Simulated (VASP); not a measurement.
# MnZn2Cl2 (Ibam) in VASP: single point with PBE+U

Aim: the single point of MnZn2Cl2 with PBE+U.

Program: VASP 6.6.1. These are calculated values, not measurements. Logs are shortened: lines on timing, memory, paths and dates and some standing lists are left out, and cuts for length are marked.

### Step 1. The cell of the first run

Symmetry: Ibam, No. 72, orthorhombic system. Conventional cell: a = 6.343 Å, b = 12.054 Å, c = 5.788 Å, α = 90.00°, β = 90.00°, γ = 90.00°. Within 3.2 Å of Cl (site symmetry m) lie 2 Mn at 2.28 Å and 5 Zn at 3.01 to 3.14 Å. Within 4.2 Å of Zn (site symmetry m) lie 6 Cl at 3.01 to 3.35 Å and 2 Mn at 3.09 Å and 7 Zn at 3.61 to 4.11 Å. Within 3.1 Å of Mn (site symmetry 222) lie 4 Cl at 2.28 Å and 2 Mn at 2.89 Å and 4 Zn at 3.09 Å.

### Step 2. Single point, PBE+U

INCAR reads:

```
PREC     = Accurate       # precision mode
ENCUT    = 520            # plane-wave cutoff, eV
EDIFF    = 1E-7           # SCF threshold, eV
ISMEAR   = -1             # smearing method
SIGMA    = 0.1            # smearing width, eV
LREAL    = F              # projectors in reciprocal space
LASPH    = T              # aspherical terms in the spheres
NELM     = 150            # most SCF steps
ALGO     = Normal         # electronic algorithm
ISIF     = 2              # what is computed and relaxed
LWAVE    = F              # write WAVECAR
LCHARG   = T              # write CHGCAR
LMAXMIX  = 4              # l up to which the mixer works
LDAU     = T              # DFT+U
LDAUTYPE = 2            
LDAUL    = -1 -1 2        # shell
LDAUU    = 0 0 3          # U, eV
LDAUJ    = 0 0 0        
LDAUPRINT= 1            
GGA      = PE             # functional
LELF     = T              # ELF
LVHAR    = T            
NBANDS   = 62             # bands
NELECT   = 100.0
```

KPOINTS reads:

```
regular mesh
0
Gamma
  4 4 4
```

POSCAR reads:

```
MnZn2Cl2
1.0
    0.0000000000      0.0000000000      5.7876100000
    6.3427110000      0.0000000000      0.0000000000
    3.1713550000      6.0271060000     -2.8938050000
Cl Zn Mn
4 4 2
Direct
    0.8948000000      0.2984000000      0.7896000000
    0.1052000000      0.7016000000      0.2104000000
    0.6052000000      0.0880000000      0.2104000000
    0.3948000000      0.9120000000      0.7896000000
    0.1451000000      0.1845000000      0.2902000000
    0.8549000000      0.8155000000      0.7098000000
    0.3549000000      0.4747000000      0.7098000000
    0.6451000000      0.5253000000      0.2902000000
    0.2500000000      0.0000000000      0.0000000000
    0.7500000000      0.0000000000      0.0000000000
```

Potentials or basis: VASP PAW PBE potentials, release 64 (Cl, Zn, Mn_pv).

Started as:

```sh
$ cat potpaw_PBE.64/Cl/POTCAR potpaw_PBE.64/Zn/POTCAR potpaw_PBE.64/Mn_pv/POTCAR > POTCAR
$ mpirun -np 1 vasp_std > vasp.out
```

OUTCAR:

```text
PREC = Accurate
   ENCUT = 520
   EDIFF = 1E-7
   ISMEAR = -1
   LREAL = F
   LASPH = T
   NELM = 150
   ISIF = 2
   GGA = PE
   NELECT = 100.0

 ion  position               nearest neighbor table
   1  0.895  0.298  0.790-   9 2.28  10 2.28
   2  0.105  0.702  0.210-   9 2.28  10 2.28
   3  0.605  0.088  0.210-   9 2.28  10 2.28
   4  0.395  0.912  0.790-   9 2.28  10 2.28
   5  0.145  0.184  0.290-   9 3.09  10 3.09
   6  0.855  0.816  0.710-   9 3.09  10 3.09
   7  0.355  0.475  0.710-   9 3.09  10 3.09
   8  0.645  0.525  0.290-   9 3.09  10 3.09
   9  0.250  0.000  0.000-   3 2.28   4 2.28   1 2.28   2 2.28  10 2.89  10 2.89   5 3.09   6 3.09
                             7 3.09   8 3.09
  10  0.750  0.000  0.000-   3 2.28   4 2.28   1 2.28   2 2.28   9 2.89   9 2.89   5 3.09   6 3.09
                             7 3.09   8 3.09

  LATTYP: Found a body centered orthorhombic cell.
 ALAT       =     5.7876100000
 B/A-ratio  =     1.0959119567
 C/A-ratio  =     2.0827616235

  Lattice vectors:

 A1 = (   3.1713560000,  -6.0271060000,   2.8938050000)
 A2 = (  -3.1713550000,  -6.0271060000,  -2.8938050000)
 A3 = (   3.1713550000,   6.0271060000,  -2.8938050000)

Analysis of symmetry for initial positions (statically):
=====================================================================
 Subroutine PRICEL returns:
 Original cell was already a primitive cell.

 Routine SETGRP: Setting up the symmetry group for a
 body centered orthorhombic supercell.

 Subroutine GETGRP returns: Found  8 space group operations
 (whereof  4 operations were pure point group operations)
 out of a pool of  8 trial point group operations.

The static configuration has the point symmetry C_2h.
 The point group associated with its full space group is D_2h.

[... 214 lines left out ...]
 -0.0000  0.2740 -0.0000 -0.0000 -0.0000
  0.0000 -0.0000  0.8691  0.0000  0.0011
 -0.0000 -0.0000  0.0000  0.2649 -0.0000
  0.0000 -0.0000  0.0011 -0.0000  0.9045

 occupancies and eigenvectors

  o =  0.2419  v =  1.0000  0.0000 -0.0000  0.0000 -0.0000  0.0000  0.0000  0.0000  0.0000  0.0000      0.0000  0.0000  0.0000  0.0000  0.0000  0.0000  0.0000  0.0000  0.0000  0.0000
  o =  0.2419  v =  0.0000  0.0000  0.0000  0.0000  0.0000  1.0000  0.0000 -0.0000  0.0000 -0.0000      0.0000  0.0000  0.0000  0.0000  0.0000  0.0000  0.0000  0.0000  0.0000  0.0000
  o =  0.2649  v = -0.0000  0.0000  0.0000  1.0000 -0.0000  0.0000  0.0000  0.0000  0.0000  0.0000      0.0000  0.0000  0.0000  0.0000  0.0000  0.0000  0.0000  0.0000  0.0000  0.0000
  o =  0.2649  v =  0.0000  0.0000  0.0000  0.0000  0.0000 -0.0000  0.0000  0.0000  1.0000 -0.0000      0.0000  0.0000  0.0000  0.0000  0.0000  0.0000  0.0000  0.0000  0.0000  0.0000
  o =  0.2740  v =  0.0000  0.0000  0.0000  0.0000  0.0000 -0.0000  1.0000 -0.0000 -0.0000 -0.0000      0.0000  0.0000  0.0000  0.0000  0.0000  0.0000  0.0000  0.0000  0.0000  0.0000
  o =  0.2740  v = -0.0000  1.0000 -0.0000 -0.0000 -0.0000  0.0000  0.0000  0.0000  0.0000  0.0000      0.0000  0.0000  0.0000  0.0000  0.0000  0.0000  0.0000  0.0000  0.0000  0.0000
  o =  0.8690  v =  0.0000  0.0000  0.0000  0.0000  0.0000 -0.0000  0.0000 -0.9995 -0.0000  0.0307      0.0000  0.0000  0.0000  0.0000  0.0000  0.0000  0.0000  0.0000  0.0000  0.0000
  o =  0.8690  v = -0.0000  0.0000 -0.9995 -0.0000  0.0307  0.0000  0.0000  0.0000  0.0000  0.0000      0.0000  0.0000  0.0000  0.0000  0.0000  0.0000  0.0000  0.0000  0.0000  0.0000
  o =  0.9045  v =  0.0000  0.0000  0.0000  0.0000  0.0000  0.0000 -0.0000  0.0307 -0.0000  0.9995      0.0000  0.0000  0.0000  0.0000  0.0000  0.0000  0.0000  0.0000  0.0000  0.0000
  o =  0.9045  v =  0.0000 -0.0000  0.0307 -0.0000  0.9995  0.0000  0.0000  0.0000  0.0000  0.0000      0.0000  0.0000  0.0000  0.0000  0.0000  0.0000  0.0000  0.0000  0.0000  0.0000

 number of electron      99.9999981 magnetization

 Free energy of the ion-electron system (eV)
  ---------------------------------------------------
  ext. energy  EPLUGINS =         0.00000000
  ---------------------------------------------------
  free energy    TOTEN  =       -26.50595163 eV

  energy without entropy =      -26.36427337  energy(sigma->0) =      -26.43511250

 E-fermi :   2.3359     XC(G=0):  -9.0722

 val. band max:        2.3110217736   @ k =   0.2500   0.5000  -0.0000
 cond. band min:       2.3786893141   @ k =   0.2500  -0.2500   0.2500
 fundamental gap:      0.0676675405
 Fermi energy:         2.3358902402

 k-point     1 :       0.0000    0.0000    0.0000
  band No.  band energies     occupation
      1     -46.0175      2.00000
      2     -45.9260      2.00000
      3     -45.9080      2.00000
      4     -45.8979      2.00000
      5     -45.8756      2.00000
      6     -45.8653      2.00000
[... 1159 lines left out ...]
     61       7.2369      0.00000
     62       7.7070      0.00000

------------------------ aborting loop because EDIFF is reached ----------------------------------------

  FORCE on cell =-STRESS in cart. coord.  units (eV):
  Direction    XX          YY          ZZ          XY          YZ          ZX
  --------------------------------------------------------------------------------------
  -------------------------------------------------------------------------------------
  Total      -14.9729204    -12.8926962    -11.6416721      0.0000011      0.0000000      0.0000000
  in kB     -108.4261622    -93.3622521    -84.3029813      0.0000077      0.0000000      0.0000000
  external PRESSURE =     -95.3637986 kB  Pullay stress =       0.0000000 kB

 VOLUME and BASIS-vectors are now :
 -----------------------------------------------------------------------------
  energy-cutoff  :      520.00
  volume of cell :      221.25
      direct lattice vectors                 reciprocal lattice vectors
     0.000000000  0.000000000  5.787610000     0.000000000  0.082958554  0.172782893
     6.342711000  0.000000000  0.000000000     0.157661290 -0.082958541  0.000000000
     3.171355000  6.027106000 -2.893805000     0.000000000  0.165917108  0.000000000

 POSITION                                       TOTAL-FORCE (eV/Angst)
 -----------------------------------------------------------------------------------
      4.39677      4.75900      2.89381         0.130160     -0.351287      0.000000
      5.11730      1.26810      0.00000        -0.130160      0.351287      0.000000
      1.22541      1.26810      2.89380         0.130160      0.351287      0.000000
      8.28865      4.75900     -0.00000        -0.130160     -0.351287      0.000000
      2.09056      1.74907      0.00000        -0.014410      0.038059      0.000000
      7.42351      4.27804      2.89380         0.014410     -0.038059     -0.000000
      5.26191      4.27804      0.00000        -0.014410     -0.038059     -0.000000
      4.25215      1.74907      2.89380         0.014410      0.038059      0.000000
      0.00000      0.00000      1.44690        -0.000000     -0.000000     -0.000000
      0.00000      0.00000      4.34071        -0.000000     -0.000000      0.000000
 -----------------------------------------------------------------------------------
    total drift:                               -0.000000     -0.000000      0.000000

  FREE ENERGIE OF THE ION-ELECTRON SYSTEM (eV)
  ---------------------------------------------------
  free  energy   TOTEN  =       -26.5059516331 eV

  energy  without entropy=      -26.3642733723  energy(sigma->0) =      -26.43511250
```

stdout:

```text
POSCAR found type information on POSCAR ClZnMn
 POSCAR found :  3 types and      10 ions
 scaLAPACK will be used
 LDA part: xc-table for (Slater+PW92), standard interpolation
 POSCAR, INCAR and KPOINTS ok, starting setup
 FFT: planning ... GRIDC
 FFT: planning ... GRID_SOFT
 FFT: planning ... GRID
 WAVECAR not read
 entering main loop
 the old and the new charge density differ
 old charge density:   102.00000 new  100.00000
    0.262E+01
```

Run time: 6 min. Hardware: 1 thread of Intel Xeon Platinum 8259CL at 2.50GHz (Skylake/Cascade Lake), shared host; peak memory 0.45 GiB.

What came out:

* Free energy: -26.5060 eV
* Largest force: 0.375 eV/Å

Forces on the atoms (eV/Å):
```
Cl   0.130 -0.351  0.000
Cl  -0.130  0.351  0.000
Cl   0.130  0.351  0.000
Cl  -0.130 -0.351  0.000
Zn  -0.014  0.038  0.000
Zn   0.014 -0.038  0.000
Zn  -0.014 -0.038  0.000
Zn   0.014  0.038  0.000
Mn   0.000  0.000  0.000
Mn   0.000  0.000  0.000
```

Levels at points of the mesh, in eV from the Fermi level:
```tsv
k point	band 48	band 49	band 50	band 51	band 52	band 53
(0.00, 0.00, 0.00)	-1.13	-0.74	-0.42	0.08	0.25	0.89
(0.50, 0.00, 0.00)	-1.08	-0.71	-0.71	0.48	0.48	0.88
(0.00, 0.50, 0.00)	-0.74	-0.41	-0.29	0.09	0.28	0.32
(0.50, 0.50, 0.00)	-0.73	-0.10	-0.10	0.50	0.50	0.70
(0.00, 0.00, 0.50)	-1.07	-0.76	-0.48	0.25	0.26	0.31
```

Eigenvalues of the final occupation matrices:
```
     site  spin  trace               eigenvalues
 site 9 d     1   2.55  0.24 0.26 0.27 0.87 0.90
 site 9 d     2   2.55  0.24 0.26 0.27 0.87 0.90
site 10 d     1   2.55  0.24 0.26 0.27 0.87 0.90
site 10 d     2   2.55  0.24 0.26 0.27 0.87 0.90
```

Caveat: the cell carries a net charge on a neutralising background, which shifts energy and pressure; the cell is charged against a uniform background, so pressure and absolute levels hang on convention; the run has no spin polarisation; U without spin polarisation on a metal has little footing. Spin polarisation is off, so any magnetic state and its effect on volume and gap are missing.
